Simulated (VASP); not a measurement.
# B2Ru3 (Pm-3m) in VASP: further runs

B2Ru3 is run at these levels: PBE; tasks: single point, relaxation of cell and atoms.

Everything below comes from runs of VASP 6.6.1. Logs are shortened: lines on timing, memory, paths and dates and some standing lists are left out, and cuts for length are marked.

## 1. The cell of the first run

Symmetry: Pm-3m, No. 221, cubic system. The conventional cell has a = 5.627 Å, b = 5.627 Å, c = 5.627 Å, α = 90.00°, β = 90.00°, γ = 90.00°. B (site symmetry m-3m) has 6 B at 2.81 Å within 3.7 Å. B (site symmetry 4/mmm) has 2 B at 2.81 Å and 8 Ru at 3.01 Å within 3.7 Å. Within 3.1 Å of Ru (site symmetry 4mm) lie 5 Ru at 2.16 to 2.45 Å and 4 B at 3.01 Å.

The cell was generated, and may not be a known phase.

## 2. Single point, PBE

File INCAR:

```
ALGO = Normal
EDIFF = 1E-6
ENCUT = 500
GGA = PE
GGA_COMPAT = False
ISIF = 2
ISMEAR = 0
LASPH = True
LCHARG = False
LREAL = False
LWAVE = False
NBANDS = 59
NELM = 120
PREC = Accurate
SIGMA = 0.2
```

File KPOINTS:

```
k-points
0
Gamma
  3 3 3
```

File POSCAR:

```
B2Ru3
1.0
    5.6265874490      0.0000000000      0.0000000000
    0.0000000000      5.6265874490      0.0000000000
    0.0000000000      0.0000000000      5.6265874490
B Ru
4 6
Direct
    0.0000000000      0.0000000000      0.0000000000
    0.5000000000      0.0000000000      0.0000000000
    0.0000000000      0.5000000000      0.0000000000
    0.0000000000      0.0000000000      0.5000000000
    0.8081762312      0.5000000000      0.5000000000
    0.1918237688      0.5000000000      0.5000000000
    0.5000000000      0.8081762312      0.5000000000
    0.5000000000      0.1918237688      0.5000000000
    0.5000000000      0.5000000000      0.8081762312
    0.5000000000      0.5000000000      0.1918237688
```

Potentials or basis: VASP PAW PBE potentials, release 64 (B, Ru_pv).

Launch:

```bash
> cat potpaw_PBE.64/B/POTCAR potpaw_PBE.64/Ru_pv/POTCAR > POTCAR
> mpirun -np 1 vasp_std > vasp.out
```

OUTCAR:

```text
EDIFF = 1E-6
   ENCUT = 500
   GGA = PE
   ISIF = 2
   ISMEAR = 0
   LASPH = True
   LREAL = False
   NELM = 120
   PREC = Accurate

 ion  position               nearest neighbor table
   1  0.000  0.000  0.000-
   2  0.500  0.000  0.000-
   3  0.000  0.500  0.000-
   4  0.000  0.000  0.500-
   5  0.808  0.500  0.500-   6 2.16   7 2.45   8 2.45   9 2.45  10 2.45
   6  0.192  0.500  0.500-   5 2.16   7 2.45   8 2.45   9 2.45  10 2.45
   7  0.500  0.808  0.500-   8 2.16   6 2.45   5 2.45   9 2.45  10 2.45
   8  0.500  0.192  0.500-   7 2.16   6 2.45   5 2.45   9 2.45  10 2.45
   9  0.500  0.500  0.808-  10 2.16   6 2.45   7 2.45   8 2.45   5 2.45
  10  0.500  0.500  0.192-   9 2.16   6 2.45   7 2.45   8 2.45   5 2.45

  LATTYP: Found a simple cubic cell.
 ALAT       =     5.6265874490

  Lattice vectors:

 A1 = (   5.6265874490,   0.0000000000,   0.0000000000)
 A2 = (   0.0000000000,   5.6265874490,   0.0000000000)
 A3 = (   0.0000000000,   0.0000000000,   5.6265874490)

Analysis of symmetry for initial positions (statically):
=====================================================================
 Subroutine PRICEL returns:
 Original cell was already a primitive cell.

 Routine SETGRP: Setting up the symmetry group for a
 simple cubic supercell.

 Subroutine GETGRP returns: Found 48 space group operations
 (whereof 48 operations were pure point group operations)
 out of a pool of 48 trial point group operations.

The static configuration has the point symmetry O_h .

Analysis of symmetry for dynamics (positions and initial velocities):
=====================================================================
 Subroutine PRICEL returns:
 Original cell was already a primitive cell.

 Routine SETGRP: Setting up the symmetry group for a
 simple cubic supercell.

 Subroutine GETGRP returns: Found 48 space group operations
 (whereof 48 operations were pure point group operations)
 out of a pool of 48 trial point group operations.

The dynamic configuration has the point symmetry O_h .

 Subroutine INISYM returns: Found 48 space group operations
 (whereof 48 operations are pure point group operations),
 and found     1 'primitive' translations

----------------------------------------------------------------------------------------

                                     Primitive cell

  volume of cell :     178.1292

  direct lattice vectors                    reciprocal lattice vectors
     5.626587449  0.000000000  0.000000000     0.177727621  0.000000000  0.000000000
     0.000000000  5.626587449  0.000000000     0.000000000  0.177727621  0.000000000
     0.000000000  0.000000000  5.626587449     0.000000000  0.000000000  0.177727621

  length of vectors
     5.626587449  5.626587449  5.626587449     0.177727621  0.177727621  0.177727621

  position of ions in fractional coordinates (direct lattice)
     0.000000000  0.000000000  0.000000000
     0.500000000  0.000000000  0.000000000
     0.000000000  0.500000000  0.000000000
     0.000000000  0.000000000  0.500000000
     0.808176231  0.500000000  0.500000000
     0.191823769  0.500000000  0.500000000
     0.500000000  0.808176231  0.500000000
     0.500000000  0.191823769  0.500000000
     0.500000000  0.500000000  0.808176231
     0.500000000  0.500000000  0.191823769

  ion indices of the primitive-cell ions
   primitive index   ion index
                 1           1
                 2           2
                 3           3
                 4           4
                 5           5
                 6           6
                 7           7
                 8           8
                 9           9
                10          10

----------------------------------------------------------------------------------------

 KPOINTS: k-points

Automatic generation of k-mesh.
 Grid dimensions read from file:
 generate k-points for:    3    3    3

 Generating k-lattice:

  Cartesian coordinates                     Fractional coordinates (reciprocal lattice)
     0.059242540  0.000000000  0.000000000     0.333333333  0.000000000  0.000000000
     0.000000000  0.059242540  0.000000000     0.000000000  0.333333333  0.000000000
     0.000000000  0.000000000  0.059242540     0.000000000  0.000000000  0.333333333

  Length of vectors
     0.059242540  0.059242540  0.059242540

  Shift w.r.t. Gamma in fractional coordinates (k-lattice)
     0.000000000  0.000000000  0.000000000

 Subroutine IBZKPT returns following result:
 ===========================================

 Found      4 irreducible k-points:

 Following reciprocal coordinates:
            Coordinates               Weight
  0.000000  0.000000  0.000000      1.000000
  0.333333  0.000000  0.000000      6.000000
  0.333333  0.333333  0.000000     12.000000
  0.333333  0.333333  0.333333      8.000000
   k-points           NKPTS =      4   k-points in BZ     NKDIM =      4   number of bands    NBANDS=     59
   number of dos      NEDOS =    301   number of ions     NIONS =     10
   total plane-waves  NPLWV =  74088
   dimension x,y,z NGX =    42 NGY =   42 NGZ =   42
   dimension x,y,z NGXF=    84 NGYF=   84 NGZF=   84
   ions per type =               4   6
   NGX,Y,Z   is equivalent  to a cutoff of  12.41, 12.41, 12.41 a.u.
   NGXF,Y,Z  is equivalent  to a cutoff of  24.82, 24.82, 24.82 a.u.
 SYSTEM =  unknown system
   PREC   = accura    normal or accurate (medium, high low for compatibility)
   ISTART =      0    job   : 0-new  1-cont  2-samecut
   ICHARG =      2    charge: 1-file 2-atom 10-const
   ISPIN  =      1    spin polarized calculation?
   LNONCOLLINEAR =      F non collinear calculations
   LSORBIT =      F    spin-orbit coupling
   LASPH  =      T    aspherical Exc in radial PAW
   ENCUT  =  500.0 eV  36.75 Ry    6.06 a.u.  10.26 10.26 10.26*2*pi/ulx,y,z
   NELM   =    120;   NELMIN=  2; NELMDL= -5     # of ELM steps
   EDIFF  = 0.1E-05   stopping-criterion for ELM
   LREAL  =      F    real-space projection
   EDIFFG = 0.1E-04   stopping-criterion for IOM
   NSW    =      0    number of steps for IOM
   IBRION =     -1    ionic relax: 0-MD 1-quasi-New 2-CG
   NFREE  =      0    steps in history (QN), initial steepest desc. (CG)
   ISIF   =      2    stress and relaxation
   ISYM   =      2    0-nonsym 1-usesym 2-fastsym
   POTIM  = 0.5000    time-step for ionic-motion
   TEBEG  =    0.0;   TEEND  =   0.0 temperature during run
   PSTRESS=    0.0 pullay stress
   NELECT =      96.0000    total number of electrons
   NUPDOWN=      -1.0000    fix difference up-down
   EMIN   =  10.00;   EMAX   =-10.00  energy-range for DOS
   EFERMI =   0.00;   METHOD = LEGACY
   ISMEAR =     0;   SIGMA  =   0.20  broadening in eV -4-tet -1-fermi 0-gaus
   EFERMI_NEDOS =   21; number of points for ismear=-14 and -15
   IALGO  =     38    algorithm
   IMIX   =      4    mixing-type and parameters
     AMIX     =   0.40;   BMIX     =  1.00
     AMIX_MAG =   1.60;   BMIX_MAG =  1.00
  volume/ion in A,a.u.               =      17.81       120.21
  Fermi-wavevector in a.u.,A,eV,Ry     =   1.332253  2.517594 24.148968  1.774899
  Thomas-Fermi vector in A             =   2.461202
   LORBIT       =      0    0 simple, 1 ext, 2 COOP (PROOUT), +10 PAW based schemes
   GGA     = PE    functional components
   LHFCALC =     F    Hartree Fock is set to
   AEXX    =    0.0000 exact exchange contribution
   IVDW    =     0    specifies the selected vdW correction
   LEPSILON=     F    determine dielectric tensor
   LRPA    =     F    only Hartree local field effects (RPA)
 non-spin polarized calculation
 Gauss-broadening in eV      SIGMA  =   0.20
  energy-cutoff  :      500.00
  volume of cell :      178.13
 maximum number of plane-waves:      4553
 NGX is ok and might be reduce to    42

 number of electron      96.0000040 magnetization

 Free energy of the ion-electron system (eV)
  ---------------------------------------------------
  ext. energy  EPLUGINS =         0.00000000
  ---------------------------------------------------
  free energy    TOTEN  =       -58.40579347 eV

  energy without entropy =      -58.15350079  energy(sigma->0) =      -58.27964713

 E-fermi :   5.5273     XC(G=0): -10.7227

 val. band max:        5.5199932973   @ k =   0.3333   0.0000   0.0000
 cond. band min:       5.5924726516   @ k =   0.3333   0.3333   0.0000
 fundamental gap:      0.0724793543
 Fermi energy:         5.5272760804

 k-point     1 :       0.0000    0.0000    0.0000
  band No.  band energies     occupation
      1     -39.5296      2.00000
      2     -38.5330      2.00000
      3     -38.5330      2.00000
      4     -37.7842      2.00000
      5     -37.7842      2.00000
      6     -37.7842      2.00000
[... 51 lines left out ...]
     58       8.1530      0.00000
     59       8.1530      0.00000

 k-point     2 :       0.3333    0.0000    0.0000
  band No.  band energies     occupation
      1     -39.3897      2.00000
      2     -38.8371      2.00000
      3     -38.5330      2.00000
      4     -37.7611      2.00000
      5     -37.7611      2.00000
      6     -37.6852      2.00000
[... 51 lines left out ...]
     58       7.5443      0.00000
     59       7.7098      0.00000

 k-point     3 :       0.3333    0.3333    0.0000
  band No.  band energies     occupation
      1     -39.2510      2.00000
      2     -38.8716      2.00000
      3     -38.7500      2.00000
      4     -37.7925      2.00000
      5     -37.7496      2.00000
      6     -37.7121      2.00000
[... 51 lines left out ...]
     58       7.4359      0.00000
     59       7.5789      0.00000

 k-point     4 :       0.3333    0.3333    0.3333
  band No.  band energies     occupation
      1     -39.1370      2.00000
      2     -38.8676      2.00000
      3     -38.8676      2.00000
      4     -37.8205      2.00000
      5     -37.7904      2.00000
      6     -37.7904      2.00000
[... 51 lines left out ...]
     58       7.2414      0.00000
     59       7.3144      0.00000

------------------------ aborting loop because EDIFF is reached ----------------------------------------

  FORCE on cell =-STRESS in cart. coord.  units (eV):
  Direction    XX          YY          ZZ          XY          YZ          ZX
  --------------------------------------------------------------------------------------
  -------------------------------------------------------------------------------------
  Total        0.6513369      0.6513369      0.6513369      0.0000000      0.0000000      0.0000000
  in kB        5.8584276      5.8584276      5.8584276      0.0000000      0.0000000      0.0000000
  external PRESSURE =       5.8584276 kB  Pullay stress =       0.0000000 kB

 VOLUME and BASIS-vectors are now :
 -----------------------------------------------------------------------------
  energy-cutoff  :      500.00
  volume of cell :      178.13
      direct lattice vectors                 reciprocal lattice vectors
     5.626587449  0.000000000  0.000000000     0.177727621  0.000000000  0.000000000
     0.000000000  5.626587449  0.000000000     0.000000000  0.177727621  0.000000000
     0.000000000  0.000000000  5.626587449     0.000000000  0.000000000  0.177727621

 POSITION                                       TOTAL-FORCE (eV/Angst)
 -----------------------------------------------------------------------------------
      0.00000      0.00000      0.00000        -0.000000      0.000000      0.000000
      2.81329      0.00000      0.00000        -0.000000      0.000000      0.000000
      0.00000      2.81329      0.00000        -0.000000      0.000000      0.000000
      0.00000      0.00000      2.81329        -0.000000      0.000000      0.000000
      4.54727      2.81329      2.81329        -0.221522      0.000000      0.000000
      1.07931      2.81329      2.81329         0.221522      0.000000      0.000000
      2.81329      4.54727      2.81329        -0.000000     -0.221522      0.000000
      2.81329      1.07931      2.81329        -0.000000      0.221522      0.000000
      2.81329      2.81329      4.54727        -0.000000      0.000000     -0.221522
      2.81329      2.81329      1.07931        -0.000000      0.000000      0.221522
 -----------------------------------------------------------------------------------
    total drift:                                0.000000      0.000000      0.000000

  FREE ENERGIE OF THE ION-ELECTRON SYSTEM (eV)
  ---------------------------------------------------
  free  energy   TOTEN  =       -58.4057934708 eV

  energy  without entropy=      -58.1535007883  energy(sigma->0) =      -58.27964713
```

It took 60 s on 1 thread of Intel Xeon (Emerald Rapids), shared host; peak memory 0.25 GiB.

What came out:

| Quantity | Value |
| --- | --- |
| Free energy | -58.4058 eV |
| Pressure | 0.6 GPa |
| Largest force | 0.222 eV/Å |
| Band gap on the k mesh | zero (bands 48 and 49 overlap by 0.33 eV) |

Forces on the atoms (eV/Å):
```
B    0.000  0.000  0.000
B    0.000  0.000  0.000
B    0.000  0.000  0.000
B    0.000  0.000  0.000
Ru  -0.222  0.000  0.000
Ru   0.222  0.000  0.000
Ru   0.000 -0.222  0.000
Ru   0.000  0.222  0.000
Ru   0.000  0.000 -0.222
Ru   0.000  0.000  0.222
```

Levels at points of the mesh, in eV from the Fermi level:
| k point | band 45 | band 46 | band 47 | band 48 | band 49 | band 50 | band 51 | band 52 | band 53 | band 54 |
| --- | --- | --- | --- | --- | --- | --- | --- | --- | --- | --- |
| (0.00, 0.00, 0.00) | -1.21 | -1.21 | -0.27 | -0.27 | -0.27 | -0.25 | 0.33 | 0.33 | 0.53 | 1.55 |

Caveat: the k points lie up to 0.37 Å⁻¹ apart.

## 3. Relaxation of cell and atoms, PBE

File INCAR:

```
SYSTEM = B2Ru3
  PREC = Accurate
  ENCUT = 500
  EDIFF = 1E-7
  ISMEAR = 0
  SIGMA = 0.2
  LREAL = .False.
  LASPH = .True.
  NELM = 120
  ALGO = Normal
  ISIF = 3
  LWAVE = .False.
  LCHARG = .False.
  GGA = PE
  IBRION = 2
  NSW = 36
  EDIFFG = -0.08
  GGA_COMPAT = .False.
  NELMIN = 4
```

File KPOINTS:

```
Automatic mesh
0
Gamma
  4 4 4
  0 0 0
```

File POSCAR:

```
B2Ru3
1.0
    3.8849865700      0.0000000000      0.0000000000
    0.0000000000      3.8849865700      0.0000000000
    0.0000000000      0.0000000000      3.8849865700
B Ru
2 3
Direct
    0.5000000000      0.5000000000      0.5000000000
    0.0000000000      0.0000000000      0.0000000000
    0.5000000000      0.0000000000      0.0000000000
    0.0000000000      0.5000000000      0.0000000000
    0.0000000000      0.0000000000      0.5000000000
```

Potentials or basis: VASP PAW PBE potentials, release 64 (B, Ru_pv).

Launch:

```bash
> cat potpaw_PBE.64/B/POTCAR potpaw_PBE.64/Ru_pv/POTCAR > POTCAR
> mpirun -np 1 vasp_std > vasp.out
```

Wall time 90 s (1 thread of Intel Xeon 8481C, shared host); peak memory 0.16 GiB.

The run converged. Its results:

```
Free energy                           : -37.2070 eV
Relaxed volume                        : 12.51 Å³/atom
Relaxed cell                          : a = 3.969 Å, b = 3.969 Å, c = 3.969 Å, α = 90.00°, β = 90.00°, γ = 90.00°
Space group after relaxing (to 0.1 Å) : Pm-3m (No. 221)
Energy gained by relaxing             : 36.7 meV/atom
Ionic steps                           : 3
Pressure after relaxing               : -0.5 GPa
Band gap on the k mesh                : zero (bands 24 and 25 overlap by 0.49 eV)
```

The path:
```csv
step,energy change (eV),largest force (eV/Å),pressure (GPa),volume (Å³)
1,0.0000,0.0000,16.53,58.64
2,0.2913,0.0000,-19.36,69.52
3,-0.1833,0.0000,-0.46,62.53
```

Final structure:
```
CELL_PARAMETERS angstrom
3.96922 0.00000 0.00000
0.00000 3.96922 0.00000
0.00000 0.00000 3.96922
ATOMIC_POSITIONS crystal
B 0.50000 0.50000 0.50000
B 0.00000 0.00000 0.00000
Ru 0.50000 0.00000 0.00000
Ru 0.00000 0.50000 0.00000
Ru 0.00000 0.00000 0.50000
```

Levels at points of the mesh, in eV from the Fermi level:
| k point | band 20 | band 21 | band 22 | band 23 | band 24 | band 25 | band 26 | band 27 | band 28 |
| --- | --- | --- | --- | --- | --- | --- | --- | --- | --- |
| (0.00, 0.00, 0.00) | -0.70 | -0.70 | -0.70 | -0.43 | -0.43 | 1.43 | 1.61 | 1.61 | 1.61 |
| (0.50, 0.00, 0.00) | -1.48 | -1.27 | -0.91 | -0.91 | -0.50 | 0.01 | 1.61 | 2.34 | 3.33 |
| (0.50, 0.50, 0.00) | -1.99 | -1.99 | -0.91 | -0.51 | -0.25 | 0.10 | 0.14 | 1.97 | 1.97 |
| (0.50, 0.50, 0.50) | -1.92 | -1.72 | -1.72 | -1.72 | -0.04 | -0.04 | 0.99 | 1.29 | 1.29 |

Caveat: the k points lie up to 0.40 Å⁻¹ apart in the final cell.

The gap in the log of VASP goes by the Fermi energy; the results here count the filled bands.